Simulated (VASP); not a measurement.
# Zr2N: single point with PBE

The system is Zr2N.

```xyz
3
Lattice="3.2673 0.0000 0.0000 0.0000 3.2673 0.0000 0.0000 0.0000 4.5043" Properties=species:S:1:pos:R:3 pbc="T T T"
Zr    1.6337    1.6337    0.0000
Zr    0.0000    0.0000    2.2521
N     1.6337    1.6337    2.2521
```

* Program: VASP 6.6.1
* Task: single point
* Functional: PBE
* Potentials or basis: VASP PAW PBE potentials, release 64 (Zr_sv, N)
* Cutoff: 520 eV
* k mesh: 14 × 14 × 10
* Occupations: gaussian, width 0.1 eV
* Spin: no spin polarisation
* Dipole correction: no
* k mesh for the DOS: 21 × 21 × 15
* Occupations for the DOS: tetrahedron
* Further INCAR settings: ALGO = Normal; EDIFF = 1e-06; NBANDS = 22

```json
{
 "Valence electrons inside the program's atomic spheres": "Zr 9.84, 9.82; N 3.71"
}
```

Levels at points of the mesh, in eV from the Fermi level:
```csv
k point,band 10,band 11,band 12,band 13,band 14,band 15,band 16,band 17,band 18,band 19
"(0.00, 0.00, 0.00)",-4.30,-2.94,-2.47,-2.33,-2.33,0.61,0.61,0.90,2.51,2.91
```

Wall time 7.9 min on 1 thread of Intel Xeon 8259CL, on a shared host, peak memory 0.57 GiB.
